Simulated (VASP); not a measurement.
# NaH (Fm-3m) in VASP: notebook, part 2 of 2

VASP 6.6.1. The steps go on from the part before.

### Step 5. Elastic constants, PBEsol

This run uses another cell than the first one, of 12.08 Å³/atom, 1.226 times its volume.

INCAR

```
SYSTEM = NaH
PREC     = Accurate       ! precision mode
ENCUT    = 600            ! plane-wave cutoff, eV
EDIFF    = 1E-8           ! SCF threshold, eV
ISMEAR   = 0              ! smearing method
SIGMA    = 0.01           ! smearing width, eV
LREAL    = .FALSE.        ! projectors in reciprocal space
LASPH    = .TRUE.         ! aspherical terms in the spheres
NELM     = 80             ! most SCF steps
ALGO     = Normal         ! electronic algorithm
ISIF     = 3              ! what is computed and relaxed
LWAVE    = .FALSE.        ! write WAVECAR
LCHARG   = .FALSE.        ! write CHGCAR
GGA      = PS             ! functional
IBRION   = 6              ! ionic algorithm
NFREE    = 2            
POTIM    = 0.015          ! step
NSW      = 1              ! ionic steps
```

KPOINTS

```
Automatic mesh
0
G
  8 8 8
  0 0 0
```

POSCAR

```
NaH
1.0
    0.0000000000      2.2944278526      2.2944278526
    2.2944278526      0.0000000000      2.2944278526
    2.2944278526      2.2944278526      0.0000000000
Na H
1 1
Direct
    0.0000000000      0.0000000000      0.0000000000
    0.5000000000      0.5000000000      0.5000000000
```

Potentials or basis: VASP PAW PBE potentials, release 64 (Na_pv, H).

Run with:

```sh
$ cat potpaw_PBE.64/Na_pv/POTCAR potpaw_PBE.64/H/POTCAR > POTCAR
$ mpirun -np 1 vasp_std > vasp.out
```

OUTCAR:

```text
SYSTEM = NaH
   PREC = Accurate
   ENCUT = 600
   EDIFF = 1E-8
   ISMEAR = 0
   LREAL = .FALSE.
   LASPH = .TRUE.
   NELM = 80
   ISIF = 3
   GGA = PS
   IBRION = 6
   NFREE = 2
   POTIM = 0.015
   NSW = 1

 ion  position               nearest neighbor table
   1  0.000  0.000  0.000-
   2  0.500  0.500  0.500-

  LATTYP: Found a face centered cubic cell.
 ALAT       =     4.5888557052

  Lattice vectors:

 A1 = (   0.0000000000,   2.2944278526,   2.2944278526)
 A2 = (   2.2944278526,   0.0000000000,   2.2944278526)
 A3 = (   2.2944278526,   2.2944278526,   0.0000000000)

Analysis of symmetry for initial positions (statically):
=====================================================================
 Subroutine PRICEL returns:
 Original cell was already a primitive cell.

 Routine SETGRP: Setting up the symmetry group for a
 face centered cubic supercell.

 Subroutine GETGRP returns: Found 48 space group operations
 (whereof 48 operations were pure point group operations)
 out of a pool of 48 trial point group operations.

The static configuration has the point symmetry O_h .

Analysis of symmetry for dynamics (positions and initial velocities):
=====================================================================
[... 631 lines left out ...]
  Total        0.6083629      0.6064297      0.6064297     -0.0000000      0.0000000      0.0000000
  in kB       40.3478221     40.2196080     40.2196080     -0.0000000      0.0000000      0.0000000
  external PRESSURE =      40.2623460 kB  Pullay stress =       0.0000000 kB
[... 17 lines left out ...]
  FREE ENERGIE OF THE ION-ELECTRON SYSTEM (eV)
  ---------------------------------------------------
  free  energy   TOTEN  =        -5.0470814332 eV

  energy  without entropy=       -5.0470814332  energy(sigma->0) =       -5.04708143

 INTERNAL STRAIN TENSORS FROM STRAINED CELLS
 ============================================

 INTERNAL STRAIN TENSOR FOR ION    1 for displacements in x,y,z  (eV/Angst):
          X           Y           Z          XY          YZ          ZX
  --------------------------------------------------------------------------------
  x     0.00000     0.00000     0.00000     0.00000    -0.00000    -0.00000
  y     0.00000     0.00000    -0.00000    -0.00000    -0.00000    -0.00000
  z     0.00000    -0.00000     0.00000     0.00000    -0.00000     0.00000

 INTERNAL STRAIN TENSORS FROM DISPLACED ATOMS
 ============================================

 INTERNAL STRAIN TENSOR FOR ION    1 for displacements in x,y,z  (eV/Angst):
          X           Y           Z          XY          YZ          ZX
  --------------------------------------------------------------------------------
  x     0.00000     0.00000     0.00000     0.00000     0.00000     0.00000
  y     0.00000     0.00000     0.00000     0.00000     0.00000     0.00000
  z     0.00000     0.00000     0.00000     0.00000     0.00000     0.00000

 INTERNAL STRAIN TENSOR FOR ION    2 for displacements in x,y,z  (eV/Angst):
          X           Y           Z          XY          YZ          ZX
  --------------------------------------------------------------------------------
  x     0.00000     0.00000     0.00000     0.00000     0.00000     0.00000
  y     0.00000     0.00000     0.00000     0.00000     0.00000     0.00000
  z     0.00000     0.00000     0.00000     0.00000     0.00000     0.00000

 Eigenvectors and eigenvalues of the dynamical matrix
 ----------------------------------------------------

   1 f  =   19.685036 THz   123.684728 2PiTHz  656.622119 cm-1    81.410730 meV
             X         Y         Z           dx          dy          dz
      0.000000  0.000000  0.000000     0.197262    0.051467    0.000000
      2.294428  2.294428  2.294428    -0.947287   -0.247155    0.000000
[... 21 lines left out ...]
   6 f/i=    0.006051 THz     0.038017 2PiTHz    0.201825 cm-1     0.025023 meV
             X         Y         Z           dx          dy          dz
      0.000000  0.000000  0.000000     0.839063   -0.504049    0.018637
      2.294428  2.294428  2.294428     0.174726   -0.104963    0.003881

--------------------------------------------------------------------------------------------------------

 ELASTIC MODULI CONTR FROM IONIC RELAXATION (kBar)
 Direction    XX          YY          ZZ          XY          YZ          ZX
 --------------------------------------------------------------------------------
 XX           0.0000      0.0000      0.0000      0.0000      0.0000      0.0000
 YY           0.0000      0.0000      0.0000      0.0000      0.0000      0.0000
 ZZ           0.0000      0.0000      0.0000      0.0000      0.0000      0.0000
 XY           0.0000      0.0000      0.0000      0.0000      0.0000      0.0000
 YZ           0.0000      0.0000      0.0000      0.0000      0.0000      0.0000
 ZX           0.0000      0.0000      0.0000      0.0000      0.0000      0.0000
 --------------------------------------------------------------------------------

 TOTAL ELASTIC MODULI (kBar)
 Direction    XX          YY          ZZ          XY          YZ          ZX
 --------------------------------------------------------------------------------
 XX         739.5015    143.1653    143.1653     -0.0000     -0.0000      0.0000
 YY         143.1653    739.5015    143.1653     -0.0000      0.0000      0.0000
 ZZ         143.1653    143.1653    739.5015     -0.0000      0.0000     -0.0000
 XY          -0.0000     -0.0000     -0.0000    245.1294      0.0000      0.0000
 YZ          -0.0000      0.0000      0.0000      0.0000    245.1294      0.0000
 ZX           0.0000      0.0000     -0.0000      0.0000      0.0000    245.1294
 --------------------------------------------------------------------------------
```

OSZICAR:

```text
N       E                     dE             d eps       ncg     rms          rms(c)
DAV:   1     0.179962569276E+02    0.17996E+02   -0.52294E+03   464   0.115E+03
DAV:   2    -0.502885720805E+01   -0.23025E+02   -0.23025E+02   504   0.137E+02
DAV:   3    -0.544682815199E+01   -0.41797E+00   -0.41797E+00   592   0.254E+01
[... 175 lines left out ...]
DAV:   2    -0.504722785458E+01    0.18393E-03   -0.13618E-03  1096   0.299E-01    0.734E-02
DAV:   3    -0.504708068536E+01    0.14717E-03   -0.21856E-04  1200   0.735E-02    0.407E-03
DAV:   4    -0.504708117364E+01   -0.48828E-06   -0.21022E-06  1048   0.123E-02    0.231E-03
DAV:   5    -0.504708143610E+01   -0.26246E-06   -0.34201E-07  1168   0.466E-03    0.360E-04
DAV:   6    -0.504708143316E+01    0.29480E-08   -0.11729E-08  1000   0.101E-03
  17 F= -.50470814E+01 E0= -.50470814E+01  d E =-.174482E-35
```

stdout:

```text
POSCAR found type information on POSCAR NaH
 POSCAR found :  2 types and       2 ions
 scaLAPACK will be used
 -----------------------------------------------------------------------------
|                                                                             |
|                                                                             |
|     You enforced a specific xc type in the INCAR file but a different       |
|     I HOPE YOU KNOW WHAT YOU ARE DOING!                                     |
[... 32 lines left out ...]
 Finite differences progress:
 bond charge predicted
 Finite differences progress:
 bond charge predicted
 Finite differences progress:
 bond charge predicted
 Finite differences progress:
 bond charge predicted
 Finite differences progress:
 bond charge predicted
 Finite differences progress:
 bond charge predicted
 Finite differences progress:
```

Wall time 93 s (1 thread of Intel Xeon 6975P-C (Granite Rapids), shared host); peak memory 0.21 GiB.

What came out:

* Elastic constants C11, C12, C44: 78, 18, 25 GPa
* Voigt bulk modulus: 38 GPa
* Highest phonon frequency at Γ, LO-TO splitting left out: 657 cm⁻¹

Phonon frequencies in cm⁻¹ (negative: imaginary):
```tsv
q point	frequencies
(0.000, 0.000, 0.000)	0 0 0 657 657 657
```

Elastic tensor in Voigt notation (GPa, in the Cartesian axes of the cell as first typed):
```
78 18 18  0  0  0
18 78 18  0  0  0
18 18 78  0  0  0
 0  0  0 25  0  0
 0  0  0  0 25  0
 0  0  0  0  0 25
```

Clamped-ion elastic tensor (GPa):
```
78 18 18  0  0  0
18 78 18  0  0  0
18 18 78  0  0  0
 0  0  0 25  0  0
 0  0  0  0 25  0
 0  0  0  0  0 25
```

Pressure term: the cell is under a pressure of 4.0 GPa, the mean of the first three numbers on OUTCAR's first "in kB" line. That line isn't among those quoted here. With IBRION = 6, VASP's tables follow a convention in which the nine constants of the upper-left block (C11, C12, …, C33) lack the cell's pressure, while stability, moduli and sound speeds follow from the slopes of stress against strain, which include it. So 4.0 GPa was added to those nine, and the others, such as C44, are unchanged. That makes C11 78 GPa in place of 74, and the Voigt bulk modulus 38 GPa in place of 34. The table in the OUTCAR excerpt is as VASP printed it.

Caveat: the cell is under stress, which shifts elastic constants; the PAW data sets were made with another functional, which shifts forces and pressure a little.
